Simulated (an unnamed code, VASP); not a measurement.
**Lu: VASP beside the unnamed code**

The input INCAR:

```
SYSTEM = Lu
ALGO = Normal
EDIFF = 1E-6
ENCUT = 520
GGA = CA
ISIF = 2
ISMEAR = -1
LASPH = .TRUE.
LCHARG = .TRUE.
LELF = .TRUE.
LREAL = .FALSE.
LVHAR = .TRUE.
LWAVE = .FALSE.
NBANDS = 18
NELM = 100
PREC = Accurate
SIGMA = 0.1
```

KPOINTS

```
k-points
0
G
  14 14 14
  0 0 0
```

File POSCAR:

```
Lu
1.0
   -1.8719718041      1.8719718041      1.8719718041
    1.8719718041     -1.8719718041      1.8719718041
    1.8719718041      1.8719718041     -1.8719718041
Lu
1
Direct
    0.0000000000      0.0000000000      0.0000000000
```

Input for the unnamed code:

```yaml
crystal:
  lattice:
    - [-1.8719718041, 1.8719718041, 1.8719718041]
    - [1.8719718041, -1.8719718041, 1.8719718041]
    - [1.8719718041, 1.8719718041, -1.8719718041]
  atoms:
    - { symbol: Lu, position: [0.0, 0.0, 0.0] }
kpoints:
  mp_grid: { grid: [14, 14, 14] }
  band_path:
    path:
      - [0.0, 0.0, 0.0]
      - [0.5, -0.5, 0.5]
      - [0.0, 0.0, 0.5]
      - [0.0, 0.0, 0.0]
      - [0.25, 0.25, 0.25]
      - [0.5, -0.5, 0.5]
      - [0.25, 0.25, 0.25]
      - [0.0, 0.0, 0.5]
    npoints: 14
scf:
  occupations: { method: fermi_dirac, width: 0.1 }
hamiltonian:
  xc: lda
  pseudopotentials: { kind: all_electron, lapw: { basis_error: 0.001 } }
output:
  forces: true
  stress: true
  eigenvalues: true
  populations: true
  dos: { projected: true, de: 0.2, e_range: [-14, 8] }
```

Alike in both runs: task single point; functional LDA; k mesh 14 × 14 × 14; occupations fermi-dirac, width 0.1 eV; no spin polarisation.

```csv
,VASP,unnamed code
version,VASP 6.6.1,unnamed code
potentials or method,"VASP PAW PBE potentials, release 64 (Lu), cutoff 520 eV","all-electron LAPW, scalar-relativistic"
```

The unnamed code gave:

```
pressure (GPa) : 0.0
```

Problem. What did VASP give for the same quantities?

Solution. Pressure (GPa): 0.3.

VASP's potentials were made for PBE, not for LDA. LDA's correlation is that of Perdew and Zunger in VASP and of Perdew and Wang (1992) in the unnamed code. The unnamed code ran all-electron here, and VASP with PAW potentials.

Spin-orbit coupling is off throughout.

How long it took:

|  | VASP | unnamed code |
| --- | --- | --- |
| wall time | not given | 14 s |
| run on | 1 core | 1 thread |
| processor | virtual AMD Turin | Arm Neoverse V2 |
| launch command | `mpirun -np 1 vasp_std > vasp.out` | `dft run input.yaml --threads 1 --pin off --max-ram 2048MiB --backend cpu --events-out ev --progress --plain --runs-dir out` |

Each time is that of a single run on a shared host, so it is rough. A run may also have computed things that aren't shown. The unnamed code was a development build. These times show the scale of the cost.
